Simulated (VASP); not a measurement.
# GaSb in VASP: further runs, part 2 of 2

VASP 6.6.1.

### Step 4. Single point, PBE+D3(BJ) (layers slid over each other)

Contents of INCAR:

```
PREC = Accurate
ENCUT = 400
EDIFF = 1E-6
ISMEAR = 0
SIGMA = 0.05
LREAL = False
LASPH = True
NELM = 120
ALGO = Normal
ISIF = 2
LWAVE = False
LCHARG = False
LDIPOL = True
IDIPOL = 3
DIPOL = 0.5 0.5 0.368
GGA = PE
IVDW = 12
NBANDS = 26
GGA_COMPAT = False
NELMDL = -8
```

Contents of KPOINTS:

```
regular mesh
0
Gamma
  6 6 1
```

Contents of POSCAR:

```
GaSb
1.0
    4.3491655207      0.0000000000      0.0000000000
   -2.1745827604      3.7664878262      0.0000000000
    0.0000000000      0.0000000000     18.9102906451
Ga Sb
2 2
Direct
    0.3333333333      0.6666666667      0.2752546442
    0.8888888889      0.1111111111      0.4976280281
    0.6666666667      0.3333333333      0.2379656709
    0.5555555556      0.4444444444      0.4603390549
```

Potentials or basis: VASP PAW PBE potentials, release 64 (Ga_d, Sb).

Started as:

```bash
> cat potpaw_PBE.64/Ga_d/POTCAR potpaw_PBE.64/Sb/POTCAR > POTCAR
> mpirun -np 1 vasp_std > vasp.out
```

OUTCAR:

```text
PREC = Accurate
   ENCUT = 400
   EDIFF = 1E-6
   ISMEAR = 0
   LREAL = False
   LASPH = True
   NELM = 120
   ISIF = 2
   GGA = PE
   IVDW = 12
   NELMDL = -8
 IVDW          = 12

 ion  position               nearest neighbor table
   1  0.333  0.667  0.275-   3 2.61   3 2.61   3 2.61
   2  0.889  0.111  0.498-   4 2.61   4 2.61   4 2.61
   3  0.667  0.333  0.238-   1 2.61   1 2.61   1 2.61
   4  0.556  0.444  0.460-   2 2.61   2 2.61   2 2.61

  LATTYP: Found a hexagonal cell.
 ALAT       =     4.3491655207
 C/A-ratio  =     4.3480273526

  Lattice vectors:

 A1 = (   4.3491655207,   0.0000000000,   0.0000000000)
 A2 = (  -2.1745827604,   3.7664878262,   0.0000000000)
 A3 = (   0.0000000000,   0.0000000000,  18.9102906451)

Analysis of symmetry for initial positions (statically):
=====================================================================
 Subroutine PRICEL returns:
 Original cell was already a primitive cell.

 Routine SETGRP: Setting up the symmetry group for a
 hexagonal supercell.

 Subroutine GETGRP returns: Found  2 space group operations
 (whereof  2 operations were pure point group operations)
 out of a pool of 24 trial point group operations.

The static configuration has the point symmetry C_1h.

Analysis of symmetry for dynamics (positions and initial velocities):
=====================================================================
 Subroutine PRICEL returns:
 Original cell was already a primitive cell.

 Routine SETGRP: Setting up the symmetry group for a
 hexagonal supercell.

 Subroutine GETGRP returns: Found  2 space group operations
 (whereof  2 operations were pure point group operations)
 out of a pool of 24 trial point group operations.

The dynamic configuration has the point symmetry C_1h.

 Subroutine INISYM returns: Found  2 space group operations
 (whereof  2 operations are pure point group operations),
 and found     1 'primitive' translations

----------------------------------------------------------------------------------------

                                     Primitive cell

[... 109 lines left out ...]
   AEXX    =    0.0000 exact exchange contribution
   IVDW    =    12    specifies the selected vdW correction
   LEPSILON=     F    determine dielectric tensor
   LRPA    =     F    only Hartree local field effects (RPA)
 non-spin polarized calculation
 Gauss-broadening in eV      SIGMA  =   0.05
  energy-cutoff  :      400.00
  volume of cell :      309.77
 maximum number of plane-waves:      5661
   NGX = 15   NGY = 15   NGZ = 61

 number of electron      36.0000006 magnetization

 dipolmoment           0.000000      0.000000     -0.072681 electrons x Angstroem

 Free energy of the ion-electron system (eV)
  ---------------------------------------------------
  ext. energy  EPLUGINS =         0.00000000
  ---------------------------------------------------
  free energy    TOTEN  =       -13.16955979 eV

  energy without entropy =      -13.16955979  energy(sigma->0) =      -13.16955979

 E-fermi :  -0.9837     XC(G=0):  -4.1940

 val. band max:       -1.1766048906   @ k =   0.3333   0.3333   0.0000
 cond. band min:      -0.7952981519   @ k =   0.0000   0.0000   0.0000
 fundamental gap:      0.3813067387
 Fermi energy:        -0.9837378970

 k-point     1 :       0.0000    0.0000    0.0000
  band No.  band energies     occupation
      1     -16.2653      2.00000
      2     -16.2146      2.00000
      3     -16.2127      2.00000
      4     -16.1574      2.00000
      5     -16.1560      2.00000
      6     -15.9489      2.00000
[... 366 lines left out ...]
     25       4.6694      0.00000
     26       5.0019      0.00000

------------------------ aborting loop because EDIFF is reached ----------------------------------------

 vacuum level on the upper side and lower side of the slab       (xc-potential included)        -0.400         0.332

 Edisp (eV)   -0.80326

 E8    (eV) :    -0.3885

  FORCE on cell =-STRESS in cart. coord.  units (eV):
  Direction    XX          YY          ZZ          XY          YZ          ZX
  --------------------------------------------------------------------------------------
  -------------------------------------------------------------------------------------
  Total      -0.05071    -0.18852    -0.26927    -0.11935     0.16525    -0.28623
  in kB      -0.26230    -0.97507    -1.39270    -0.61727     0.85471    -1.48041
  external pressure =       -0.88 kB  Pullay stress =        0.00 kB

 VOLUME and BASIS-vectors are now :
 -----------------------------------------------------------------------------
  energy-cutoff  :      400.00
  volume of cell :      309.77
      direct lattice vectors                 reciprocal lattice vectors
     4.349165521  0.000000000  0.000000000     0.229929166  0.132749666  0.000000000
    -2.174582760  3.766487826  0.000000000     0.000000000  0.265499332  0.000000000
     0.000000000  0.000000000 18.910290645     0.000000000  0.000000000  0.052881260

 POSITION                                       TOTAL-FORCE (eV/Angst)
 -----------------------------------------------------------------------------------
     -0.00000      2.51099      5.20515         0.007693     -0.004441      0.184820
      3.62430      0.41850      9.41029         0.037778     -0.021811      0.110045
      2.17458      1.25550      4.50000         0.067166     -0.038778     -0.101853
      1.44972      1.67399      8.70515        -0.112637      0.065031     -0.193012
 -----------------------------------------------------------------------------------
    total drift:                                0.001160     -0.000672      0.000626

  FREE ENERGIE OF THE ION-ELECTRON SYSTEM (eV)
  ---------------------------------------------------
  free  energy   TOTEN  =       -13.9728229475 eV

  energy  without entropy=      -13.9728229465  energy(sigma->0) =      -13.97282295

 vacuum level on the upper side and lower side of the slab         2.995         3.795
```

It took 2.2 min on 1 thread of Intel Xeon (Emerald Rapids), shared host; peak memory 0.32 GiB.

Results:

| Quantity | Value |
| --- | --- |
| Free energy | -13.9728 eV |
| Largest force | 0.233 eV/Å |
| Band gap on the k mesh | 0.38 eV (least direct gap 0.58 eV) |
| Dispersion energy per atom | -0.201 eV |

Forces in eV/Å, atoms in the order of the input:
```
Ga   0.008 -0.004  0.185
Ga   0.038 -0.022  0.110
Sb   0.067 -0.039 -0.102
Sb  -0.113  0.065 -0.193
```

Levels at points of the mesh, in eV from the valence-band top:
```csv
k point,band 15,band 16,band 17,band 18,band 19,band 20,band 21,band 22
"(0.00, 0.00, 0.00)",-0.59,-0.57,-0.21,-0.20,0.38,0.72,2.37,3.58
"(0.50, 0.00, 0.00)",-1.92,-1.63,-1.48,-0.42,0.42,1.29,1.74,2.32
"(0.50, 0.50, 0.00)",-1.93,-1.52,-1.36,-0.89,0.86,1.19,1.66,2.24
```

Caveat: the cell differs from its parent crystal (layers slid over each other); semilocal functionals underestimate gaps, and a narrow one can read as zero; spin-orbit coupling is left out, which moves the levels of the heavy elements.

### Step 5. Single point, PBE+D3(BJ) (layers slid over each other)

Contents of INCAR:

```
SYSTEM = GaSb
PREC = Accurate
ENCUT = 400
EDIFF = 1E-6
ISMEAR = 0
SIGMA = 0.05
LREAL = .False.
LASPH = .True.
NELM = 120
ALGO = Normal
ISIF = 2
LWAVE = .False.
LCHARG = .True.
LDIPOL = .True.
IDIPOL = 3
DIPOL = 0.5 0.5 0.400
GGA = PE
IVDW = 12
LELF = .True.
LVHAR = .True.
LVACPOTAV = .True.
NBANDS = 26
GGA_COMPAT = .False.
NELMDL = -8
```

Contents of KPOINTS:

```
regular mesh
0
Gamma
  6 6 1
  0 0 0
```

Contents of POSCAR:

```
GaSb
1.0
    4.3491655207      0.0000000000      0.0000000000
   -2.1745827604      3.7664878262      0.0000000000
    0.0000000000      0.0000000000     18.9102906451
Ga Sb
2 2
Direct
    0.3333333333      0.6666666667      0.2752546442
    1.1111111111     -0.1111111111      0.5610855404
    0.6666666667      0.3333333333      0.2379656709
    0.7777777778      0.2222222222      0.5237965671
```

Started as:

```bash
> cat potpaw_PBE.64/Ga_d/POTCAR potpaw_PBE.64/Sb/POTCAR > POTCAR
> mpirun -np 1 vasp_std > vasp.out
```

Run time: 3 min. Hardware: 1 thread of Intel Xeon 8481C, shared host; peak memory 0.32 GiB.

It converged, with:

- Free energy: -13.8465 eV
- Largest force: 0.096 eV/Å
- Band gap on the k mesh: 0.46 eV
- Dispersion energy per atom: -0.169 eV

Forces on the atoms (eV/Å):
```
Ga   0.002 -0.001  0.074
Ga  -0.005  0.003  0.010
Sb  -0.005  0.003  0.012
Sb   0.008 -0.005 -0.096
```

Levels at points of the mesh, in eV from the valence-band top:
```tsv
k point	band 15	band 16	band 17	band 18	band 19	band 20	band 21	band 22
(0.00, 0.00, 0.00)	-0.46	-0.46	0.00	0.00	0.46	0.92	2.36	3.42
(0.50, 0.00, 0.00)	-1.80	-1.34	-1.06	-0.58	0.81	1.28	1.84	2.31
(0.50, 0.50, 0.00)	-1.80	-1.34	-1.09	-0.55	0.77	1.32	1.84	2.33
```

Caveat: the cell differs from its parent crystal (layers slid over each other); semilocal functionals underestimate gaps, and a narrow one can read as zero; spin-orbit coupling is left out, which moves the levels of the heavy elements.

### Step 6. The runs side by side

```csv
cell,gap on the mesh (eV),largest force (eV/Å)
"as given, atomic positions A",0.39,0.07
"as given, atomic positions B",0.32,0.21
"as given, atomic positions C",0.38,0.23
"as given, atomic positions D",0.46,0.10
```

Alike in all rows: task single point; level PBE+D3(BJ); potentials or basis VASP PAW PBE potentials, release 64 (Ga_d, Sb); no spin polarisation; k mesh 6 × 6 × 1; cutoff (eV) 400; smearing gaussian 0.05 eV.

Caveats: semilocal functionals underestimate gaps, and a narrow one can read as zero; spin-orbit coupling is left out, which moves the levels of the heavy elements.

Absolute energies hang on the potentials; compare differences alone.
